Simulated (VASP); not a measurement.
# GeSb2Te4 (P1) in VASP: settings compared

Aim: see how the results for GeSb2Te4 move with the level of theory and the settings. Levels: PBEsol, r2SCAN+rVV10. Tasks: single point.

All numbers are computed with VASP 6.6.1; they aren't measurements. Logs are shortened: lines on timing, memory, paths and dates and some standing lists are left out, and cuts for length are marked.

## 1. The cell of the first run

The typed cell holds 7 atoms: a = 6.024 Å, b = 7.290 Å, c = 6.059 Å, α = 113.57°, β = 88.27°, γ = 113.66°.

## 2. Single point, PBEsol

Input file INCAR:

```
PREC = Accurate
ENCUT = 500
EDIFF = 1E-6
ISMEAR = -1
SIGMA = 0.03
LREAL = False
LASPH = True
NELM = 120
ALGO = Normal
ISIF = 2
LWAVE = False
LCHARG = False
GGA = PS
NBANDS = 33
GGA_COMPAT = False
```

Input file KPOINTS:

```
regular mesh
0
Gamma
  4 4 4
```

Input file POSCAR:

```
GeSb2Te4
1.0
    5.9986859940     -0.5507018518      0.0725059328
   -2.2986147836      6.9014503806     -0.4763267739
   -0.0866367926     -2.1985271957      5.6456275296
Ge Sb Te
1 2 4
Direct
    0.7889326787      0.4654521440      0.2811014410
    0.5588961073      1.0126194084      0.5444960424
    0.2820739256      0.4645979795      0.7892717581
    0.8263444549      0.5232088488      0.8455072342
    0.6311833341      1.0175234731      0.0813921705
    0.3364249831      0.5172322878      0.3286102316
    0.0761445165     -0.0006331415      0.6296221223
```

Potentials or basis: VASP PAW PBE potentials, release 64 (Ge_d, Sb, Te).

Started as:

```bash
$ cat potpaw_PBE.64/Ge_d/POTCAR potpaw_PBE.64/Sb/POTCAR potpaw_PBE.64/Te/POTCAR > POTCAR
$ mpirun -np 1 vasp_std > vasp.out
```

OUTCAR:

```text
PREC = Accurate
   ENCUT = 500
   EDIFF = 1E-6
   ISMEAR = -1
   LREAL = False
   LASPH = True
   NELM = 120
   ISIF = 2
   GGA = PS

 ion  position               nearest neighbor table
   1  0.789  0.465  0.281-   5 2.73   4 2.82   6 2.89   6 3.17   4 3.28   7 3.29
   2  0.559  0.013  0.544-   5 2.84   7 2.91   6 3.00   4 3.12   7 3.22   5 3.28
   3  0.282  0.465  0.789-   7 2.84   4 2.93   6 2.96   4 3.14   6 3.15   5 3.39
   4  0.826  0.523  0.846-   1 2.82   3 2.93   2 3.12   3 3.14   1 3.28
   5  0.631  0.018  0.081-   1 2.73   2 2.84   2 3.28   3 3.39
   6  0.336  0.517  0.329-   1 2.89   3 2.96   2 3.00   3 3.15   1 3.17
   7  0.076  0.999  0.630-   3 2.84   2 2.91   2 3.22   1 3.29

  LATTYP: Found a triclinic cell.
 ALAT       =    13.3696613595
 B/A-ratio  =     0.6293831804
 C/A-ratio  =     0.5452460800
 COS(alpha) =     0.0006390370
 COS(beta)  =     0.1816330862
 COS(gamma) =     0.9459475321

  Lattice vectors:

 A1 = (  -6.1719595792,  -3.8463525396,  11.2187491264)
 A2 = (  -6.0853227866,  -1.6478253439,   5.5731215968)
 A3 = (   2.2986147836,  -6.9014503806,   0.4763267739)

Analysis of symmetry for initial positions (statically):
=====================================================================
 Subroutine PRICEL returns:
 Original cell was already a primitive cell.

 Routine SETGRP: Setting up the symmetry group for a
 triclinic supercell.

 Subroutine GETGRP returns: Found  1 space group operations
 (whereof  1 operations were pure point group operations)
 out of a pool of  2 trial point group operations.

The static configuration has the point symmetry C_1 .

Analysis of symmetry for dynamics (positions and initial velocities):
=====================================================================
 Subroutine PRICEL returns:
 Original cell was already a primitive cell.

 Routine SETGRP: Setting up the symmetry group for a
 triclinic supercell.

 Subroutine GETGRP returns: Found  1 space group operations
 (whereof  1 operations were pure point group operations)
 out of a pool of  2 trial point group operations.

The dynamic configuration has the point symmetry C_1 .

 Subroutine INISYM returns: Found  1 space group operations
 (whereof  1 operations are pure point group operations),
 and found     1 'primitive' translations

----------------------------------------------------------------------------------------

                                     Primitive cell

  volume of cell :     220.6855

  direct lattice vectors                    reciprocal lattice vectors
     5.998685994 -0.550701852  0.072505933     0.171809209  0.058990692  0.025608781
    -2.298614784  6.901450381 -0.476326774     0.013365859  0.153488239  0.059976688
    -0.086636793 -2.198527196  5.645627530    -0.001078830  0.012192335  0.181859626

  length of vectors
     6.024347541  7.289755447  6.059219254     0.183450581  0.165331451  0.182271064

  position of ions in fractional coordinates (direct lattice)
     0.788932679  0.465452144  0.281101441
     0.558896107  0.012619408  0.544496042
     0.282073926  0.464597979  0.789271758
     0.826344455  0.523208849  0.845507234
     0.631183334  0.017523473  0.081392171
     0.336424983  0.517232288  0.328610232
     0.076144517  0.999366858  0.629622122

  ion indices of the primitive-cell ions
   primitive index   ion index
                 1           1
                 2           2
                 3           3
                 4           4
                 5           5
                 6           6
                 7           7

----------------------------------------------------------------------------------------

 KPOINTS: regular mesh

Automatic generation of k-mesh.
 Grid dimensions read from file:
 generate k-points for:    4    4    4

 Generating k-lattice:

  Cartesian coordinates                     Fractional coordinates (reciprocal lattice)
     0.042952302  0.014747673  0.006402195     0.250000000 -0.000000000  0.000000000
     0.003341465  0.038372060  0.014994172    -0.000000000  0.250000000  0.000000000
    -0.000269707  0.003048084  0.045464907     0.000000000 -0.000000000  0.250000000

  Length of vectors
     0.045862645  0.041332863  0.045567766

  Shift w.r.t. Gamma in fractional coordinates (k-lattice)
     0.000000000  0.000000000  0.000000000

 Subroutine IBZKPT returns following result:
 ===========================================

 Found     36 irreducible k-points:

 Following reciprocal coordinates:
            Coordinates               Weight
  0.000000  0.000000  0.000000      1.000000
  0.250000 -0.000000  0.000000      2.000000
  0.500000 -0.000000  0.000000      1.000000
  0.000000  0.250000  0.000000      2.000000
  0.250000  0.250000  0.000000      2.000000
  0.500000  0.250000  0.000000      2.000000
[... 16 lines left out ...]
  0.000000 -0.250000  0.250000      2.000000
  0.250000 -0.250000  0.250000      2.000000
 [... further k-points ...]
[... 21 lines left out ...]
   NSW    =      0    number of steps for IOM
   IBRION =     -1    ionic relax: 0-MD 1-quasi-New 2-CG
   NFREE  =      0    steps in history (QN), initial steepest desc. (CG)
   ISIF   =      2    stress and relaxation
   ISYM   =      2    0-nonsym 1-usesym 2-fastsym
   POTIM  = 0.5000    time-step for ionic-motion
   TEBEG  =    0.0;   TEEND  =   0.0 temperature during run
   PSTRESS=    0.0 pullay stress
   NELECT =      48.0000    total number of electrons
   NUPDOWN=      -1.0000    fix difference up-down
   EMIN   =  10.00;   EMAX   =-10.00  energy-range for DOS
   EFERMI =   0.00;   METHOD = LEGACY
   ISMEAR =    -1;   SIGMA  =   0.03  broadening in eV -4-tet -1-fermi 0-gaus
   EFERMI_NEDOS =   21; number of points for ismear=-14 and -15
   IALGO  =     38    algorithm
   IMIX   =      4    mixing-type and parameters
     AMIX     =   0.40;   BMIX     =  1.00
     AMIX_MAG =   1.60;   BMIX_MAG =  1.00
  volume/ion in A,a.u.               =      31.53       212.75
  Fermi-wavevector in a.u.,A,eV,Ry     =   0.984534  1.860499 13.188221  0.969307
  Thomas-Fermi vector in A             =   2.115774
   LORBIT       =      0    0 simple, 1 ext, 2 COOP (PROOUT), +10 PAW based schemes
   GGA     = PS    functional components
   LHFCALC =     F    Hartree Fock is set to
   AEXX    =    0.0000 exact exchange contribution
   IVDW    =     0    specifies the selected vdW correction
   LEPSILON=     F    determine dielectric tensor
   LRPA    =     F    only Hartree local field effects (RPA)
 non-spin polarized calculation
  energy-cutoff  :      500.00
  volume of cell :      220.69
 maximum number of plane-waves:      5636
 NGX is ok and might be reduce to    48
   NGX = 21   NGY = 27   NGZ = 23

 number of electron      48.0000004 magnetization

 Free energy of the ion-electron system (eV)
  ---------------------------------------------------
  ext. energy  EPLUGINS =         0.00000000
  ---------------------------------------------------
  free energy    TOTEN  =       -28.34862373 eV

  energy without entropy =      -28.34825995  energy(sigma->0) =      -28.34844184

 E-fermi :   5.6814     XC(G=0):  -9.3780

 val. band max:        5.5405757863   @ k =   0.5000   0.5000   0.5000
 cond. band min:       5.8033171993   @ k =   0.5000   0.5000   0.5000
 fundamental gap:      0.2627414131
 Fermi energy:         5.6813706005

 k-point     1 :       0.0000    0.0000    0.0000
  band No.  band energies     occupation
      1     -18.9235      2.00000
      2     -18.9142      2.00000
      3     -18.8985      2.00000
      4     -18.8938      2.00000
      5     -18.8857      2.00000
      6      -7.4044      2.00000
[... 25 lines left out ...]
     32      10.4643      0.00000
     33      10.6015      0.00000

 k-point     2 :       0.2500   -0.0000    0.0000
  band No.  band energies     occupation
      1     -18.9234      2.00000
      2     -18.9142      2.00000
      3     -18.8985      2.00000
      4     -18.8938      2.00000
      5     -18.8857      2.00000
      6      -7.1606      2.00000
[... 25 lines left out ...]
     32       9.9354      0.00000
     33      10.1817      0.00000
[... 754 lines left out ...]
     32       9.7855      0.00000
     33      10.0766      0.00000

 k-point    24 :       0.2500   -0.2500    0.2500
  band No.  band energies     occupation
      1     -18.9234      2.00000
      2     -18.9142      2.00000
      3     -18.8985      2.00000
      4     -18.8938      2.00000
      5     -18.8858      2.00000
      6      -7.0201      2.00000
[... 25 lines left out ...]
     32       9.3022      0.00000
     33      10.0621      0.00000

 [... further k-points ...]

------------------------ aborting loop because EDIFF is reached ----------------------------------------

  FORCE on cell =-STRESS in cart. coord.  units (eV):
  Direction    XX          YY          ZZ          XY          YZ          ZX
  --------------------------------------------------------------------------------------
  -------------------------------------------------------------------------------------
  Total        0.0594648      0.1353088      0.0831157     -0.0034730      0.0000725     -0.0321003
  in kB        0.4317145      0.9823423      0.6034204     -0.0252138      0.0005264     -0.2330481
  external PRESSURE =       0.6724924 kB  Pullay stress =       0.0000000 kB

 VOLUME and BASIS-vectors are now :
 -----------------------------------------------------------------------------
  energy-cutoff  :      500.00
  volume of cell :      220.69
      direct lattice vectors                 reciprocal lattice vectors
     5.998685994 -0.550701852  0.072505933     0.171809209  0.058990692  0.025608781
    -2.298614784  6.901450381 -0.476326774     0.013365859  0.153488239  0.059976688
    -0.086636793 -2.198527196  5.645627530    -0.001078830  0.012192335  0.181859626

 POSITION                                       TOTAL-FORCE (eV/Angst)
 -----------------------------------------------------------------------------------
      3.63831      2.15982      1.42249         0.008233      0.008274      0.011765
      3.27646     -1.41778      3.10853         0.016493     -0.011426      0.024426
      0.55576      1.31583      4.25509         0.019499      0.019011      0.025013
      3.68107      1.29696      4.58412        -0.022221      0.015878     -0.006309
      3.73894     -0.40560      0.49693         0.000225     -0.005133     -0.026763
      0.80072      2.66192      1.63323        -0.003920      0.002204     -0.017212
     -1.89494      5.47091      3.08411        -0.018309     -0.028808     -0.010920
 -----------------------------------------------------------------------------------
    total drift:                               -0.000180      0.000826     -0.000007

  FREE ENERGIE OF THE ION-ELECTRON SYSTEM (eV)
  ---------------------------------------------------
  free  energy   TOTEN  =       -28.3486237344 eV

  energy  without entropy=      -28.3482599452  energy(sigma->0) =      -28.34844184
```

Wall time 5.9 min (1 thread of Oxide Virtual Turin-like, shared host); peak memory 0.44 GiB.

What came out:

```
Free energy            : -28.3486 eV
Pressure               : 0.1 GPa
Largest force          : 0.037 eV/Å
Band gap on the k mesh : 0.26 eV
```

Forces on the atoms (eV/Å):
```
Ge   0.008  0.008  0.012
Sb   0.016 -0.011  0.024
Sb   0.019  0.019  0.025
Te  -0.022  0.016 -0.006
Te   0.000 -0.005 -0.027
Te  -0.004  0.002 -0.017
Te  -0.018 -0.029 -0.011
```

Caveat: the PAW data sets were made with another functional, which shifts forces and pressure a little; spin-orbit coupling is left out, which moves the levels of the heavy elements.

## 3. Single point, PBEsol

Input file INCAR:

```
SYSTEM = GeSb2Te4
PREC = Accurate ; ENCUT = 500
EDIFF = 1E-6 ; ISMEAR = -1
SIGMA = 0.05 ; LREAL = .False.
LASPH = .True. ; NELM = 120
ALGO = Normal ; ISIF = 2
LWAVE = .False. ; LCHARG = .False.
GGA = PS ; NBANDS = 33
GGA_COMPAT = .False.
```

Input file KPOINTS:

```
Automatic mesh
0
Gamma
  4 4 4
  0 0 0
```

Input file POSCAR:

```
GeSb2Te4
1.0
    5.9983495003     -0.5518541591      0.0729029392
   -2.3000150587      6.8984543730     -0.4791644202
   -0.0859533518     -2.1996880573      5.6456080713
Ge Sb Te
1 2 4
Direct
    0.7884765784      0.4599034206      0.2864121028
    0.5579305993      1.0057869416      0.5496118220
    0.2817661435      0.4592189983      0.7962723663
    0.8258966052      0.5175546621      0.8509533796
    0.6303415781      1.0115036001      0.0868717287
    0.3353251498      0.5105416364      0.3336128882
    0.0756298465     -0.0067759380      0.6347341359
```

Potentials or basis: VASP PAW PBE potentials, release 64 (Ge_d, Sb, Te).

Started as:

```bash
$ cat potpaw_PBE.64/Ge_d/POTCAR potpaw_PBE.64/Sb/POTCAR potpaw_PBE.64/Te/POTCAR > POTCAR
$ mpirun -np 1 vasp_std > vasp.out
```

Wall time 4.9 min (1 thread of Oxide Virtual Turin-like, shared host); peak memory 0.44 GiB.

Results (log left out):

```
Free energy            : -28.3496 eV
Pressure               : 0.1 GPa
Largest force          : 0.037 eV/Å
Band gap on the k mesh : 0.25 eV
```

Forces in eV/Å, atoms in the order of the input:
```
Ge   0.004  0.005  0.012
Sb   0.018 -0.001  0.028
Sb   0.018  0.019  0.015
Te  -0.017  0.011 -0.006
Te   0.003 -0.002 -0.033
Te  -0.004 -0.002 -0.010
Te  -0.022 -0.029 -0.007
```

Levels at points of the mesh, in eV from the valence-band top:
```tsv
k point	band 20	band 21	band 22	band 23	band 24	band 25	band 26	band 27	band 28	band 29
(0.00, 0.00, 0.00)	-1.46	-0.97	-0.64	-0.41	-0.27	1.43	2.08	2.24	3.17	3.57
(0.50, 0.00, 0.00)	-1.62	-1.19	-0.77	-0.61	-0.35	0.80	1.27	1.89	2.02	3.03
(0.00, 0.50, 0.00)	-2.63	-2.07	-1.27	-0.76	-0.63	2.05	2.19	2.46	2.69	3.03
(0.50, 0.50, 0.00)	-1.61	-1.27	-1.04	-0.47	-0.23	0.71	1.38	1.62	2.10	2.88
(0.00, 0.00, 0.50)	-1.65	-1.16	-0.84	-0.67	-0.31	0.62	1.45	1.81	2.26	2.93
(0.50, 0.00, 0.50)	-0.94	-0.74	-0.65	-0.42	-0.14	0.33	0.36	0.69	0.99	1.23
(0.00, 0.50, 0.50)	-1.76	-1.20	-0.98	-0.52	-0.29	0.69	1.29	1.87	1.99	3.02
(0.50, 0.50, 0.50)	-1.10	-0.78	-0.64	-0.46	0.00	0.25	0.46	0.85	1.04	1.11
```

Caveat: the PAW data sets were made with another functional, which shifts forces and pressure a little; spin-orbit coupling is left out, which moves the levels of the heavy elements. A k mesh can miss the band edges.

## 4. Single point, r2SCAN+rVV10

This run uses another cell than the first one, of 32.74 Å³/atom.

Input file POSCAR:

```
GeSb2Te4
1.0
    6.0734317888     -0.5466587381      0.1116161496
   -2.3211940862      6.9512117427     -0.4720217854
   -0.0529867173     -2.1931271353      5.7360294101
Ge Sb Te
1 2 4
Direct
    0.7840578596      0.4628552751      0.2779371675
    0.5582549428      1.0103697754      0.5417603936
    0.2797440167      0.4619411373      0.7841419534
    0.8310007413      0.5197070044      0.8507751283
    0.6193192374      1.0226027434      0.0914048663
    0.3412301426      0.5171694714      0.3318675555
    0.0863930598      0.0053555932      0.6221139355
```

Input file INCAR.step1:

```
PREC     = Accurate       # precision mode
ENCUT    = 550            # plane-wave cutoff, eV
ISMEAR   = -1             # smearing method
SIGMA    = 0.03           # smearing width, eV
LREAL    = False          # projectors in reciprocal space
LASPH    = True           # aspherical terms in the spheres
NELM     = 120            # most SCF steps
NBANDS   = 33             # bands
GGA      = PE             # functional
ALGO     = Normal         # electronic algorithm
EDIFF    = 1E-5           # SCF threshold, eV
LWAVE    = True           # write WAVECAR
LCHARG   = False          # write CHGCAR
GGA_COMPAT= False
```

Input file INCAR.step2:

```
PREC     = Accurate       # precision mode
ENCUT    = 550            # plane-wave cutoff, eV
EDIFF    = 1E-6           # SCF threshold, eV
ISMEAR   = -1             # smearing method
SIGMA    = 0.03           # smearing width, eV
LREAL    = False          # projectors in reciprocal space
LASPH    = True           # aspherical terms in the spheres
NELM     = 120            # most SCF steps
ALGO     = Normal         # electronic algorithm
ISIF     = 2              # what is computed and relaxed
LWAVE    = False          # write WAVECAR
LCHARG   = False          # write CHGCAR
METAGGA  = R2SCAN         # meta-GGA
LMIXTAU  = True         
LUSE_VDW = True         
IVDW_NL  = 2            
BPARAM   = 11.95        
CPARAM   = 0.0093       
NBANDS   = 33             # bands
ISTART   = 1            
GGA_COMPAT= False
```

Input file KPOINTS:

```
regular mesh
0
Gamma
  4 4 4
```

Started as:

```bash
$ cat potpaw_PBE.64/Ge_d/POTCAR potpaw_PBE.64/Sb/POTCAR potpaw_PBE.64/Te/POTCAR > POTCAR
$ cp INCAR.step1 INCAR
$ mpirun -np 1 vasp_std > vasp.out
$ cp INCAR.step2 INCAR
$ mpirun -np 1 vasp_std > vasp.out
```

It took 17 min on 1 thread of Oxide Virtual Turin-like, shared host; peak memory 0.97 GiB.

The run converged. Its results:

```
Free energy            : -165.7524 eV
Pressure               : 0.2 GPa
Largest force          : 0.053 eV/Å
Band gap on the k mesh : 0.41 eV (least direct gap 0.42 eV)
```

Forces on the atoms (eV/Å):
```
Ge   0.011  0.010  0.013
Sb   0.024 -0.008  0.038
Sb   0.023  0.026  0.028
Te  -0.023  0.015 -0.005
Te   0.006  0.000 -0.045
Te  -0.008 -0.002 -0.022
Te  -0.032 -0.041 -0.006
```

Levels at points of the mesh, in eV from the valence-band top:
| k point | band 21 | band 22 | band 23 | band 24 | band 25 | band 26 | band 27 | band 28 |
| --- | --- | --- | --- | --- | --- | --- | --- | --- |
| (0.00, 0.00, 0.00) | -1.03 | -0.86 | -0.62 | -0.48 | 1.65 | 2.03 | 2.49 | 3.22 |
| (0.50, 0.00, 0.00) | -1.33 | -1.05 | -0.69 | -0.43 | 0.94 | 1.31 | 2.00 | 2.04 |
| (0.00, 0.50, 0.00) | -2.10 | -1.32 | -0.83 | -0.73 | 2.21 | 2.22 | 2.67 | 2.86 |
| (0.50, 0.50, 0.00) | -1.34 | -1.21 | -0.56 | -0.34 | 0.79 | 1.39 | 1.68 | 2.20 |
| (0.00, 0.00, 0.50) | -1.30 | -1.14 | -0.87 | -0.35 | 0.74 | 1.55 | 1.95 | 2.32 |
| (0.50, 0.00, 0.50) | -0.87 | -0.69 | -0.47 | -0.10 | 0.41 | 0.62 | 0.81 | 1.22 |
| (0.00, 0.50, 0.50) | -1.26 | -1.16 | -0.65 | -0.45 | 0.80 | 1.40 | 1.96 | 2.05 |
| (0.50, 0.50, 0.50) | -0.77 | -0.54 | -0.46 | 0.00 | 0.42 | 0.54 | 0.97 | 1.17 |

Caveat: the PAW data sets were made with another functional, which shifts forces and pressure a little; spin-orbit coupling is left out, which moves the levels of the heavy elements. A k mesh can miss the band edges.

## 5. Summary

| level | cell | cutoff (eV) | smearing | gap on the mesh (eV) | pressure (GPa) | largest force (eV/Å) |
| --- | --- | --- | --- | --- | --- | --- |
| PBEsol | a = 6.024, b = 7.290, c = 6.059 Å, angles 113.6, 88.3, 113.7°, 7 atoms, atomic positions A | 500 | fermi-dirac 0.03 eV | 0.26 | 0.1 | 0.04 |
| PBEsol | a = 6.024, b = 7.288, c = 6.060 Å, angles 113.6, 88.3, 113.7°, 7 atoms, atomic positions B | 500 | fermi-dirac 0.05 eV | 0.25 | 0.1 | 0.04 |
| r2SCAN+rVV10 | a = 6.099, b = 7.344, c = 6.141 Å, angles 113.3, 87.7, 113.6°, 7 atoms, atomic positions C | 550 | fermi-dirac 0.03 eV | 0.41 | 0.2 | 0.05 |

Alike in all rows: task single point; potentials or basis VASP PAW PBE potentials, release 64 (Ge_d, Sb, Te); no spin polarisation; k mesh 4 × 4 × 4.

Caveats: the PAW data sets were made with another functional, which shifts forces and pressure a little; spin-orbit coupling is left out, which moves the levels of the heavy elements.

Absolute energies hang on the potentials; compare differences alone.
